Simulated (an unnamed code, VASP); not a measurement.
## One calculation of MnS, two programs

```
CELL_PARAMETERS angstrom
3.95358 0.00000 0.00000
-1.97679 3.42390 0.00000
0.00000 0.00000 6.34253
ATOMIC_POSITIONS crystal
Mn 0.66667 0.33333 0.49884
Mn 0.33333 0.66667 0.99884
S 0.33333 0.66667 0.62615
S 0.66667 0.33333 0.12615
```

Alike in both runs: task single point; functional PBE; k mesh 8 × 8 × 4; occupations fermi-dirac, width 0.05 eV; collinear spin.

```csv
,VASP,unnamed code
version,VASP 6.6.1,unnamed code
potentials or method,"VASP PAW PBE potentials, release 64 (Mn_pv, S)",unnamed-code PAW
plane-wave cutoff (eV),520,420
valence electrons in the cell,38,42
```

```tsv
	VASP	unnamed code	unnamed code less VASP
gap on the k mesh at the Fermi level (eV)	0.82	0.83	+0.001
least direct gap on the mesh (eV)	1.50	1.50	+0.006
pressure (GPa)	-0.5	-0.5	-0.04
traceless stress, the component that is largest in VASP (GPa)	-1.08	-1.09	-0.010
rms of the force components (eV/Å)	0.094	0.095	+0.0014
net moment per atom (μB)	0.00	0.00	0.000
size of the moment on the site where the two differ most (μB)	4.15	3.96	-0.193
```

Site moments also hang on the region over which each program counts them. Atom by atom the forces differ by 0.001 eV/Å (rms over components). With one functional, cell and mesh, what is left measures potentials, basis and numerics. VASP's potentials hold 38 valence electrons a cell and the unnamed code's 42, so a difference there can come from the potentials and not from the codes.

Time and hardware:

- unnamed code: 12 s of wall time on 2 threads of an Arm Neoverse V1, started by `dft run input.yaml --threads 2 --pin off --max-ram 5632MiB --backend cpu --events-out ev --progress --plain --runs-dir out`.

Each time is that of a single run on a shared host, so it is rough. A run may also have computed things that aren't shown. The unnamed code was a development build.
